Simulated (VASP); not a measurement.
Wanted: the native input for a VASP 6.6.1 run.

* Task: single point
* Functional: PBE
* Potentials or basis: VASP PAW PBE potentials, release 64 (Pt, Pb_d, S)
* Cutoff: 500 eV
* k mesh: 4 × 4 × 4
* Occupations: gaussian, width 0.1 eV
* Spin: no spin polarisation
* Dipole correction: no
* Further INCAR settings: ALGO = Normal; EDIFF = 1e-06; NBANDS = 29

The structure of PtPbS3 lies in POSCAR:

```
PtPbS3
1.0
    4.6841072600      0.0000000000      0.0000000000
    0.0000000000      4.6841072600      0.0000000000
    0.0000000000      0.0000000000      4.6841072600
Pt Pb S
1 1 3
Direct
    0.0000000000      0.0000000000      0.0000000000
    0.5000000000      0.5000000000      0.5000000000
    0.5000000000      0.0000000000      0.0000000000
    0.0000000000      0.5000000000      0.0000000000
    0.0000000000      0.0000000000      0.5000000000
```

The input as run:

INCAR

```
PREC = Accurate ; ENCUT = 500
EDIFF = 1E-6 ; ISMEAR = 0
SIGMA = 0.1 ; LREAL = False
LASPH = True ; NELM = 120
ALGO = Normal ; ISIF = 2
LWAVE = False ; LCHARG = True
GGA = PE ; LELF = True
LVHAR = True ; NBANDS = 29
GGA_COMPAT = False
```

KPOINTS

```
regular mesh
0
Gamma
  4 4 4
```

Potentials or basis: VASP PAW PBE potentials, release 64 (Pt, Pb_d, S).

The run is started by

```sh
$ cat potpaw_PBE.64/Pt/POTCAR potpaw_PBE.64/Pb_d/POTCAR potpaw_PBE.64/S/POTCAR > POTCAR
$ mpirun -np 1 vasp_std > vasp.out
```

Results of the run:

* Pressure: 5.8 GPa
* Band gap on the k mesh: zero (bands 21 and 22 overlap by 1.21 eV)

Caveat: the cell stands under pressure; spin-orbit coupling is left out, which moves the levels of the heavy elements.

Wall time 33 s on 1 thread of Intel(R) Xeon(R) Processor (Emerald Rapids) (shared host), peak memory 0.22 GiB.
